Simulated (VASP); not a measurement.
# CuF (Pm-3m) in VASP: settings compared, part 2 of 2

VASP 6.6.1. Earlier steps stand in the parts before.

## (3) Single point, PBE

INCAR reads:

```
  ALGO = Normal
  EDIFF = 1E-6
  ENCUT = 600
  GGA = PE
  GGA_COMPAT = False
  ISIF = 2
  ISMEAR = -1
  LASPH = True
  LCHARG = True
  LELF = True
  LREAL = False
  LVHAR = True
  LWAVE = False
  NBANDS = 16
  NELM = 120
  PREC = Accurate
  SIGMA = 0.2
```

KPOINTS reads:

```
k-points
0
Gamma
  6 6 6
```

POSCAR reads:

```
CuF
1.0
    2.7384616894      0.0000000000      0.0000000000
    0.0000000000      2.7384616894      0.0000000000
    0.0000000000      0.0000000000      2.7384616894
Cu F
1 1
Direct
    0.0000000000      0.0000000000      0.0000000000
    0.5000000000      0.5000000000      0.5000000000
```

Potentials or basis: VASP PAW PBE potentials, release 64 (Cu, F).

Launch:

```console
$ cat potpaw_PBE.64/Cu/POTCAR potpaw_PBE.64/F/POTCAR > POTCAR
$ mpirun -np 1 vasp_std > vasp.out
```

OUTCAR:

```text
EDIFF = 1E-6
   ENCUT = 600
   GGA = PE
   ISIF = 2
   ISMEAR = -1
   LASPH = True
   LREAL = False
   NELM = 120
   PREC = Accurate

 ion  position               nearest neighbor table
   1  0.000  0.000  0.000-
   2  0.500  0.500  0.500-

  LATTYP: Found a simple cubic cell.
 ALAT       =     2.7384616894

  Lattice vectors:

 A1 = (   2.7384616894,   0.0000000000,   0.0000000000)
[... 556 lines left out ...]
     15      23.5304      0.00000
     16      23.5304      0.00000

------------------------ aborting loop because EDIFF is reached ----------------------------------------

  FORCE on cell =-STRESS in cart. coord.  units (eV):
  Direction    XX          YY          ZZ          XY          YZ          ZX
  --------------------------------------------------------------------------------------
  -------------------------------------------------------------------------------------
  Total        0.9146129      0.9146129      0.9146129     -0.0000000      0.0000000     -0.0000000
  in kB       71.3555748     71.3555748     71.3555748     -0.0000000      0.0000000     -0.0000000
  external PRESSURE =      71.3555748 kB  Pullay stress =       0.0000000 kB

 VOLUME and BASIS-vectors are now :
 -----------------------------------------------------------------------------
  energy-cutoff  :      600.00
  volume of cell :       20.54
      direct lattice vectors                 reciprocal lattice vectors
     2.738461689  0.000000000  0.000000000     0.365168519  0.000000000  0.000000000
     0.000000000  2.738461689  0.000000000     0.000000000  0.365168519  0.000000000
     0.000000000  0.000000000  2.738461689     0.000000000  0.000000000  0.365168519

 POSITION                                       TOTAL-FORCE (eV/Angst)
 -----------------------------------------------------------------------------------
      0.00000      0.00000      0.00000         0.000000      0.000000      0.000000
      1.36923      1.36923      1.36923         0.000000      0.000000      0.000000
 -----------------------------------------------------------------------------------
    total drift:                                0.000000      0.000000     -0.000000

  FREE ENERGIE OF THE ION-ELECTRON SYSTEM (eV)
  ---------------------------------------------------
  free  energy   TOTEN  =        -7.0316752006 eV

  energy  without entropy=       -6.9239936270  energy(sigma->0) =       -6.97783441
```

OSZICAR:

```text
N       E                     dE             d eps       ncg     rms          rms(c)
DAV:   1     0.107850933396E+03    0.10785E+03   -0.10439E+04   704   0.200E+03
DAV:   2    -0.225251597573E+01   -0.11010E+03   -0.98839E+02   704   0.326E+02
DAV:   3    -0.795574414205E+01   -0.57032E+01   -0.55738E+01   752   0.739E+01
DAV:   4    -0.801740572088E+01   -0.61662E-01   -0.61647E-01   712   0.723E+00
DAV:   5    -0.801837993503E+01   -0.97421E-03   -0.97421E-03   848   0.944E-01    0.660E+00
DAV:   6    -0.758484967161E+01    0.43353E+00   -0.46036E+00   840   0.537E+01    0.566E+00
DAV:   7    -0.704242727017E+01    0.54242E+00   -0.12509E+00   736   0.411E+01    0.105E+00
DAV:   8    -0.703566455282E+01    0.67627E-02   -0.87425E-02   688   0.301E+00    0.372E-01
DAV:   9    -0.703170745810E+01    0.39571E-02   -0.40919E-03   912   0.128E+00    0.951E-02
DAV:  10    -0.703172148302E+01   -0.14025E-04   -0.79632E-04   792   0.427E-01    0.630E-02
DAV:  11    -0.703169378234E+01    0.27701E-04   -0.19427E-04   888   0.353E-01    0.369E-02
DAV:  12    -0.703167531950E+01    0.18463E-04   -0.47892E-05   888   0.901E-02    0.404E-03
DAV:  13    -0.703167520062E+01    0.11889E-06   -0.14041E-06   704   0.175E-02
   1 F= -.70316752E+01 E0= -.69778344E+01  d E =-.107682E+00
```

stdout:

```text
POSCAR found type information on POSCAR CuF
 POSCAR found :  2 types and       2 ions
 scaLAPACK will be used
 LDA part: xc-table for (Slater+PW92), standard interpolation
 POSCAR, INCAR and KPOINTS ok, starting setup
 FFT: planning ... GRIDC
 FFT: planning ... GRID_SOFT
 FFT: planning ... GRID
 WAVECAR not read
 entering main loop
```

Wall time 14 s (1 thread of Intel Xeon 8481C, shared host); peak memory 0.13 GiB.

What came out:

```
Free energy            : -7.0317 eV
Pressure               : 7.1 GPa
Band gap on the k mesh : zero (bands 9 and 10 overlap by 0.37 eV)
```

Levels at points of the mesh, in eV from the Fermi level:
```csv
k point,band 7,band 8,band 9,band 10,band 11,band 12
"(0.00, 0.00, 0.00)",-2.36,-0.90,-0.90,-0.90,14.87,14.87
"(0.50, 0.00, 0.00)",-0.85,-0.70,-0.70,3.73,4.41,16.29
"(0.50, 0.50, 0.00)",-1.29,-1.29,-0.55,4.50,8.14,8.14
"(0.50, 0.50, 0.50)",-0.56,-0.53,-0.53,6.42,6.42,6.42
```

Caveat: the k points lie up to 0.38 Å⁻¹ apart; the structure was generated, so it needn't be the stable form of CuF; semilocal functionals underestimate gaps, and a narrow one can read as zero. With open d or f shells a metallic result of PBE can be an artefact of self-interaction; +U or a hybrid may open a gap.

## (4) Single point, PBE

INCAR reads:

```
SYSTEM = CuF
PREC = Accurate
ENCUT = 600
EDIFF = 1E-6
ISMEAR = -1
SIGMA = 0.05
LREAL = .FALSE.
LASPH = .TRUE.
NELM = 120
ALGO = Normal
ISIF = 2
LWAVE = .FALSE.
LCHARG = .FALSE.
GGA = PE
NBANDS = 16
GGA_COMPAT = .FALSE.
```

KPOINTS reads:

```
regular mesh
0
G
  6 6 6
  0 0 0
```

POSCAR is that of step 3.

Potentials or basis: VASP PAW PBE potentials, release 64 (Cu, F).

Launch:

```console
$ cat potpaw_PBE.64/Cu/POTCAR potpaw_PBE.64/F/POTCAR > POTCAR
$ mpirun -np 1 vasp_std > vasp.out
```

OUTCAR:

```text
SYSTEM = CuF
   PREC = Accurate
   ENCUT = 600
   EDIFF = 1E-6
   ISMEAR = -1
   LREAL = .FALSE.
   LASPH = .TRUE.
   NELM = 120
   ISIF = 2
   GGA = PE

 ion  position               nearest neighbor table
   1  0.000  0.000  0.000-
   2  0.500  0.500  0.500-

  LATTYP: Found a simple cubic cell.
 ALAT       =     2.7384616894

  Lattice vectors:

[... 548 lines left out ...]
      6       4.9842      1.70671
[... 8 lines left out ...]
     15      23.5350      0.00000
     16      23.5350      0.00000

------------------------ aborting loop because EDIFF is reached ----------------------------------------

  FORCE on cell =-STRESS in cart. coord.  units (eV):
  Direction    XX          YY          ZZ          XY          YZ          ZX
  --------------------------------------------------------------------------------------
  -------------------------------------------------------------------------------------
  Total        0.8236251      0.8236251      0.8236251     -0.0000000     -0.0000000      0.0000000
  in kB       64.2569559     64.2569559     64.2569559     -0.0000000     -0.0000000      0.0000000
  external PRESSURE =      64.2569559 kB  Pullay stress =       0.0000000 kB

 VOLUME and BASIS-vectors are now :
 -----------------------------------------------------------------------------
  energy-cutoff  :      600.00
  volume of cell :       20.54
      direct lattice vectors                 reciprocal lattice vectors
     2.738461689  0.000000000  0.000000000     0.365168519  0.000000000  0.000000000
     0.000000000  2.738461689  0.000000000     0.000000000  0.365168519  0.000000000
     0.000000000  0.000000000  2.738461689     0.000000000  0.000000000  0.365168519

 POSITION                                       TOTAL-FORCE (eV/Angst)
 -----------------------------------------------------------------------------------
      0.00000      0.00000      0.00000         0.000000      0.000000      0.000000
      1.36923      1.36923      1.36923         0.000000      0.000000      0.000000
 -----------------------------------------------------------------------------------
    total drift:                                0.000000      0.000000     -0.000000

  FREE ENERGIE OF THE ION-ELECTRON SYSTEM (eV)
  ---------------------------------------------------
  free  energy   TOTEN  =        -6.9772395917 eV

  energy  without entropy=       -6.9665350088  energy(sigma->0) =       -6.97188730
```

OSZICAR:

```text
N       E                     dE             d eps       ncg     rms          rms(c)
DAV:   1     0.107898871966E+03    0.10790E+03   -0.10439E+04   704   0.200E+03
DAV:   2    -0.219036282746E+01   -0.11009E+03   -0.98723E+02   704   0.326E+02
DAV:   3    -0.784667001711E+01   -0.56563E+01   -0.55213E+01   752   0.737E+01
DAV:   4    -0.790830731610E+01   -0.61637E-01   -0.61625E-01   712   0.722E+00
DAV:   5    -0.790928248165E+01   -0.97517E-03   -0.97516E-03   848   0.945E-01    0.633E+00
DAV:   6    -0.746599646565E+01    0.44329E+00   -0.39371E+00   848   0.505E+01    0.537E+00
DAV:   7    -0.698856451005E+01    0.47743E+00   -0.12348E+00   760   0.379E+01    0.100E+00
DAV:   8    -0.698137319036E+01    0.71913E-02   -0.72433E-02   640   0.242E+00    0.400E-01
DAV:   9    -0.697729597180E+01    0.40772E-02   -0.53406E-03   888   0.128E+00    0.921E-02
DAV:  10    -0.697726920415E+01    0.26768E-04   -0.94940E-04   792   0.580E-01    0.583E-02
DAV:  11    -0.697725807732E+01    0.11127E-04   -0.14864E-04   928   0.304E-01    0.344E-02
DAV:  12    -0.697724011885E+01    0.17958E-04   -0.61594E-05   800   0.116E-01    0.624E-03
DAV:  13    -0.697723959165E+01    0.52719E-06   -0.21128E-06   704   0.225E-02
   1 F= -.69772396E+01 E0= -.69718873E+01  d E =-.107046E-01
```

stdout:

```text
POSCAR found type information on POSCAR CuF
 POSCAR found :  2 types and       2 ions
 scaLAPACK will be used
 LDA part: xc-table for (Slater+PW92), standard interpolation
 POSCAR, INCAR and KPOINTS ok, starting setup
 FFT: planning ... GRIDC
 FFT: planning ... GRID_SOFT
 FFT: planning ... GRID
 WAVECAR not read
 entering main loop
```

Run time: 8.7 s. Hardware: 1 thread of Intel Xeon 8481C, shared host; peak memory 0.14 GiB.

Results:

* Free energy: -6.9772 eV
* Pressure: 6.4 GPa
* Band gap on the k mesh: zero (bands 9 and 10 overlap by 0.37 eV)

Caveat: the k points lie up to 0.38 Å⁻¹ apart; the structure was generated, so it needn't be the stable form of CuF; semilocal functionals underestimate gaps, and a narrow one can read as zero.

## (5) Overview

| level | k mesh | cutoff (eV) | smearing | grid for exact exchange (PRECFOCK) | share of exact exchange | screening parameter | gap on the mesh (eV) | pressure (GPa) |
| --- | --- | --- | --- | --- | --- | --- | --- | --- |
| PBE-based screened hybrid with 75 % exact exchange | 4 × 4 × 4 | 520 | fermi-dirac 0.02 eV | Normal | 0.75 | 0.2078 1/Å | 5.33 | -0.9 |
| PBE | 6 × 6 × 6 | 600 | fermi-dirac 0.2 eV | - | - | - | none | 7.1 |
| PBE | 6 × 6 × 6 | 600 | fermi-dirac 0.05 eV | - | - | - | none | 6.4 |

Alike in all rows: task single point; potentials or basis VASP PAW PBE potentials, release 64 (Cu, F); no spin polarisation; cell as given.

Caveats: all runs use coarse meshes; the structure was generated, so it needn't be the stable form of CuF; semilocal functionals underestimate gaps, and a narrow one can read as zero (at least some runs); the PAW data sets were made with another functional, which shifts forces and pressure a little (at least some runs).

Absolute energies hang on the potentials; compare differences alone.
